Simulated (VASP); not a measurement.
# C (P-1) in VASP: single point with PBE+D3(BJ)

Aim: the single point of C with PBE+D3(BJ).

Program: VASP 6.6.1. These are calculated values, not measurements. Logs are shortened: lines on timing, memory, paths and dates and some standing lists are left out, and cuts for length are marked.

## Step 1: The cell of the first run

The typed cell holds 12 atoms: a = 2.465 Å, b = 2.465 Å, c = 20.823 Å, α = 87.74°, β = 88.87°, γ = 60.00°.

## Step 2: Single point, PBE+D3(BJ) (the part above a cut slid along it)

Input file INCAR:

```
PREC = Accurate ; ENCUT = 600
EDIFF = 1E-6 ; ISMEAR = 0
SIGMA = 0.03 ; LREAL = F
LASPH = T ; NELM = 120
ALGO = Normal ; ISIF = 2
LWAVE = F ; LCHARG = F
GGA = PE ; IVDW = 12
NBANDS = 36 ; GGA_COMPAT = F
```

Input file KPOINTS:

```
regular mesh
0
Gamma
  15 15 2
```

Input file POSCAR:

```
C
1.0
   -2.4647935466      0.0000000000      0.0000000000
   -1.2323967733     -2.1345738265      0.0000000000
   -0.4107989244     -0.7115246088     20.8066193286
C
12
Direct
    0.6666666667      0.5840650465      0.2478048605
    1.0000000000      0.6951761576      0.9144715272
    0.3333333333      0.1396206020      0.5811381939
    0.6666666667      0.6381460646      0.0855618061
    1.0000000000      0.7492571757      0.7522284728
    0.3333333333      0.1937016202      0.4188951395
    0.6666666667      0.5270414846      0.4188755462
    1.0000000000     -0.0285140710      0.0855422129
    0.3333333333      0.0825970401      0.7522088796
    0.6666666667      0.3618362932      0.9144911204
    1.0000000000     -0.1937192624      0.5811577871
    0.3333333333      0.2507251821      0.2478244538
```

Potentials or basis: VASP PAW PBE potentials, release 64 (C).

Run with:

```
$ cat potpaw_PBE.64/C/POTCAR > POTCAR
$ mpirun -np 1 vasp_std > vasp.out
```

OUTCAR:

```text
PREC = Accurate
   ENCUT = 600
   EDIFF = 1E-6
   ISMEAR = 0
   LREAL = F
   LASPH = T
   NELM = 120
   ISIF = 2
   GGA = PE
   IVDW = 12
 IVDW          = 12

 ion  position               nearest neighbor table
   1  0.667  0.584  0.248-  12 1.42  12 1.42  12 1.42
   2  0.000  0.695  0.914-  10 1.42  10 1.42  10 1.42
   3  0.333  0.140  0.581-  11 1.42  11 1.42  11 1.42
   4  0.667  0.638  0.086-   8 1.42   8 1.42   8 1.42
   5  0.000  0.749  0.752-   9 1.42   9 1.42   9 1.42
   6  0.333  0.194  0.419-   7 1.42   7 1.42   7 1.42
   7  0.667  0.527  0.419-   6 1.42   6 1.42   6 1.42
   8  0.000  0.971  0.086-   4 1.42   4 1.42   4 1.42
   9  0.333  0.083  0.752-   5 1.42   5 1.42   5 1.42
  10  0.667  0.362  0.914-   2 1.42   2 1.42   2 1.42
  11  0.000  0.806  0.581-   3 1.42   3 1.42   3 1.42
  12  0.333  0.251  0.248-   1 1.42   1 1.42   1 1.42

  LATTYP: Found a base centered monoclinic cell.
 ALAT       =     2.4647935467
 B/A-ratio  =     1.7320508075
 C/A-ratio  =     8.4481048692
 COS(beta)  =    -0.0394565809

  Lattice vectors:

 A1 = (   2.4647935466,   0.0000000000,   0.0000000000)
 A2 = (  -1.2323967733,   2.1345738265,   0.0000000000)
 A3 = (  -0.4107989244,  -0.7115246088,  20.8066193286)

Analysis of symmetry for initial positions (statically):
=====================================================================
 Subroutine PRICEL returns:
 Original cell was already a primitive cell.

 Routine SETGRP: Setting up the symmetry group for a
 base centered monoclinic supercell.

 Subroutine GETGRP returns: Found  2 space group operations
 (whereof  1 operations were pure point group operations)
 out of a pool of  4 trial point group operations.

The static configuration has the point symmetry C_1 .
 The point group associated with its full space group is S_2 .

Analysis of symmetry for dynamics (positions and initial velocities):
=====================================================================
 Subroutine PRICEL returns:
 Original cell was already a primitive cell.

 Routine SETGRP: Setting up the symmetry group for a
 base centered monoclinic supercell.

 Subroutine GETGRP returns: Found  2 space group operations
 (whereof  1 operations were pure point group operations)
 out of a pool of  4 trial point group operations.

The dynamic configuration has the point symmetry C_1 .
 The point group associated with its full space group is S_2 .

 Subroutine INISYM returns: Found  2 space group operations
 (whereof  1 operations are pure point group operations),
 and found     1 'primitive' translations

----------------------------------------------------------------------------------------

                                     Primitive cell

  volume of cell :     109.4695

  direct lattice vectors                    reciprocal lattice vectors
    -2.464793547  0.000000000  0.000000000    -0.405713493  0.234238795  0.000000000
    -1.232396773 -2.134573827  0.000000000     0.000000000 -0.468477589 -0.016020543
    -0.410798924 -0.711524609 20.806619329     0.000000000  0.000000000  0.048061628

  length of vectors
     2.464793547  2.464793547 20.822834363     0.468477589  0.468751437  0.048061628

  position of ions in fractional coordinates (direct lattice)
     0.666666667  0.584065047  0.247804860
     1.000000000  0.695176158  0.914471527
     0.333333333  0.139620602  0.581138194
     0.666666667  0.638146065  0.085561806
     1.000000000  0.749257176  0.752228473
     0.333333333  0.193701620  0.418895140
     0.666666667  0.527041485  0.418875546
     1.000000000  0.971485929  0.085542213
     0.333333333  0.082597040  0.752208880
     0.666666667  0.361836293  0.914491120
     1.000000000  0.806280738  0.581157787
     0.333333333  0.250725182  0.247824454

  ion indices of the primitive-cell ions
   primitive index   ion index
                 1           1
                 2           2
                 3           3
                 4           4
                 5           5
                 6           6
                 7           7
                 8           8
                 9           9
                10          10
                11          11
                12          12

----------------------------------------------------------------------------------------

 KPOINTS: regular mesh

Automatic generation of k-mesh.
 Grid dimensions read from file:
 generate k-points for:   15   15    2

 Generating k-lattice:

  Cartesian coordinates                     Fractional coordinates (reciprocal lattice)
    -0.027047566  0.015615920  0.000000000     0.066666667  0.000000000  0.000000000
     0.000000000 -0.031231839 -0.001068036     0.000000000  0.066666667  0.000000000
     0.000000000  0.000000000  0.024030814     0.000000000  0.000000000  0.500000000

  Length of vectors
     0.031231839  0.031250096  0.024030814

  Shift w.r.t. Gamma in fractional coordinates (k-lattice)
     0.000000000  0.000000000  0.000000000

 Subroutine IBZKPT returns following result:
 ===========================================

 Found    226 irreducible k-points:

 Following reciprocal coordinates:
            Coordinates               Weight
  0.000000  0.000000  0.000000      1.000000
  0.066667 -0.000000 -0.000000      2.000000
  0.133333  0.000000  0.000000      2.000000
  0.200000 -0.000000 -0.000000      2.000000
  0.266667  0.000000  0.000000      2.000000
  0.333333 -0.000000 -0.000000      2.000000
[... 16 lines left out ...]
 -0.466667  0.066667  0.000000      2.000000
  0.000000  0.133333  0.000000      2.000000
 [... further k-points ...]
   k-points           NKPTS =    226   k-points in BZ     NKDIM =    226   number of bands    NBANDS=     36
   number of dos      NEDOS =    301   number of ions     NIONS =     12
   total plane-waves  NPLWV =  67200
   dimension x,y,z NGX =    20 NGY =   20 NGZ =  168
   dimension x,y,z NGXF=    40 NGYF=   40 NGZF=  336
   ions per type =              12
   NGX,Y,Z   is equivalent  to a cutoff of  13.49, 13.49, 13.41 a.u.
   NGXF,Y,Z  is equivalent  to a cutoff of  26.98, 26.98, 26.83 a.u.
 SYSTEM =  unknown system
   PREC   = accura    normal or accurate (medium, high low for compatibility)
   ISTART =      0    job   : 0-new  1-cont  2-samecut
   ICHARG =      2    charge: 1-file 2-atom 10-const
   ISPIN  =      1    spin polarized calculation?
   LNONCOLLINEAR =      F non collinear calculations
   LSORBIT =      F    spin-orbit coupling
   LASPH  =      T    aspherical Exc in radial PAW
   ENCUT  =  600.0 eV  44.10 Ry    6.64 a.u.   4.92  4.92 41.59*2*pi/ulx,y,z
   NELM   =    120;   NELMIN=  2; NELMDL= -5     # of ELM steps
   EDIFF  = 0.1E-05   stopping-criterion for ELM
   LREAL  =      F    real-space projection
   EDIFFG = 0.1E-04   stopping-criterion for IOM
   NSW    =      0    number of steps for IOM
   IBRION =     -1    ionic relax: 0-MD 1-quasi-New 2-CG
   NFREE  =      0    steps in history (QN), initial steepest desc. (CG)
   ISIF   =      2    stress and relaxation
   ISYM   =      2    0-nonsym 1-usesym 2-fastsym
   POTIM  = 0.5000    time-step for ionic-motion
   TEBEG  =    0.0;   TEEND  =   0.0 temperature during run
   PSTRESS=    0.0 pullay stress
   NELECT =      48.0000    total number of electrons
   NUPDOWN=      -1.0000    fix difference up-down
   EMIN   =  10.00;   EMAX   =-10.00  energy-range for DOS
   EFERMI =   0.00;   METHOD = LEGACY
   ISMEAR =     0;   SIGMA  =   0.03  broadening in eV -4-tet -1-fermi 0-gaus
   EFERMI_NEDOS =   21; number of points for ismear=-14 and -15
   IALGO  =     38    algorithm
   IMIX   =      4    mixing-type and parameters
     AMIX     =   0.40;   BMIX     =  1.00
     AMIX_MAG =   1.60;   BMIX_MAG =  1.00
  volume/ion in A,a.u.               =       9.12        61.56
  Fermi-wavevector in a.u.,A,eV,Ry     =   1.243724  2.350298 21.046178  1.546850
  Thomas-Fermi vector in A             =   2.378023
   LORBIT       =      0    0 simple, 1 ext, 2 COOP (PROOUT), +10 PAW based schemes
   GGA     = PE    functional components
   LHFCALC =     F    Hartree Fock is set to
   AEXX    =    0.0000 exact exchange contribution
   IVDW    =    12    specifies the selected vdW correction
   LEPSILON=     F    determine dielectric tensor
   LRPA    =     F    only Hartree local field effects (RPA)
 non-spin polarized calculation
 Gauss-broadening in eV      SIGMA  =   0.03
  energy-cutoff  :      600.00
  volume of cell :      109.47
 maximum number of plane-waves:      3721
   NGX =  9   NGY =  9   NGZ = 83

 number of electron      48.0000001 magnetization

 Free energy of the ion-electron system (eV)
  ---------------------------------------------------
  ext. energy  EPLUGINS =         0.00000000
  ---------------------------------------------------
  free energy    TOTEN  =      -110.58979366 eV

  energy without entropy =     -110.58978876  energy(sigma->0) =     -110.58979121

 E-fermi :   4.3948     XC(G=0): -10.0886

 val. band max:        4.3340607367   @ k =  -0.3333   0.3333   0.0000
 cond. band min:       4.4555811120   @ k =  -0.3333   0.3333   0.0000
 fundamental gap:      0.1215203753
 Fermi energy:         4.3948303215

 k-point     1 :       0.0000    0.0000    0.0000
  band No.  band energies     occupation
      1     -15.2306      2.00000
      2     -15.1780      2.00000
      3     -15.1770      2.00000
      4     -15.0521      2.00000
      5     -15.0515      2.00000
      6     -14.9940      2.00000
[... 28 lines left out ...]
     35      12.7554      0.00000
     36      12.7620      0.00000
[... 866 lines left out ...]
      6     -14.5774      2.00000
[... 28 lines left out ...]
     35      13.0207      0.00000
     36      14.4043      0.00000

 [... further k-points ...]

------------------------ aborting loop because EDIFF is reached ----------------------------------------

 Edisp (eV)   -1.80422

 E8    (eV) :    -0.5091

  FORCE on cell =-STRESS in cart. coord.  units (eV):
  Direction    XX          YY          ZZ          XY          YZ          ZX
  --------------------------------------------------------------------------------------
  -------------------------------------------------------------------------------------
  Total       0.17038     0.18253    -0.38084     0.01031    -0.03658    -0.01546
  in kB       2.49369     2.67147    -5.57387     0.15087    -0.53534    -0.22624
  external pressure =       -0.14 kB  Pullay stress =        0.00 kB

 VOLUME and BASIS-vectors are now :
 -----------------------------------------------------------------------------
  energy-cutoff  :      600.00
  volume of cell :      109.47
      direct lattice vectors                 reciprocal lattice vectors
    -2.464793547  0.000000000  0.000000000    -0.405713493  0.234238795  0.000000000
    -1.232396773 -2.134573827  0.000000000     0.000000000 -0.468477589 -0.016020543
    -0.410798924 -0.711524609 20.806619329     0.000000000  0.000000000  0.048061628

 POSITION                                       TOTAL-FORCE (eV/Angst)
 -----------------------------------------------------------------------------------
     -2.46479     -1.42305      5.15598         0.000072     -0.000733      0.000691
     -1.23240     -2.13457     19.02706         0.003072      0.003077      0.014266
     -1.23240     -0.71152     12.09152         0.000027      0.000709      0.002124
     -2.46479     -1.42305      1.78025        -0.003072     -0.003077     -0.014266
     -1.23240     -2.13457     15.65133        -0.000072      0.000733     -0.000691
     -1.23240     -0.71152      8.71579        -0.000027     -0.000709     -0.002124
     -2.46479     -1.42305      8.71538         0.000011      0.000712     -0.002336
     -1.23240     -2.13457      1.77984        -0.001722     -0.005786     -0.018058
     -1.23240     -0.71152     15.65092        -0.000115     -0.000262     -0.003116
     -2.46479     -1.42305     19.02747         0.001722      0.005786      0.018058
     -1.23240     -2.13457     12.09193        -0.000011     -0.000712      0.002336
     -1.23240     -0.71152      5.15639         0.000115      0.000262      0.003116
 -----------------------------------------------------------------------------------
    total drift:                                0.000000      0.000003     -0.000004

  FREE ENERGIE OF THE ION-ELECTRON SYSTEM (eV)
  ---------------------------------------------------
  free  energy   TOTEN  =      -112.3940121917 eV

  energy  without entropy=     -112.3940072975  energy(sigma->0) =     -112.39400974
```

Wall time 21 min (1 thread of Intel Xeon Platinum 8375C at 2.90GHz (Ice Lake), shared host); peak memory 0.75 GiB.

What came out:

```yaml
Free_energy: -112.3940 eV
Pressure: 0.0 GPa
Largest_force: 0.019 eV/Å
Dispersion_energy_per_atom: -0.150 eV
```

Forces on the atoms (eV/Å):
```
C    0.000 -0.001  0.001
C    0.003  0.003  0.014
C    0.000  0.001  0.002
C   -0.003 -0.003 -0.014
C    0.000  0.001 -0.001
C    0.000 -0.001 -0.002
C    0.000  0.001 -0.002
C   -0.002 -0.006 -0.018
C    0.000  0.000 -0.003
C    0.002  0.006  0.018
C    0.000 -0.001  0.002
C    0.000  0.000  0.003
```

Caveat: the cell differs from its parent crystal (the part above a cut slid along it).
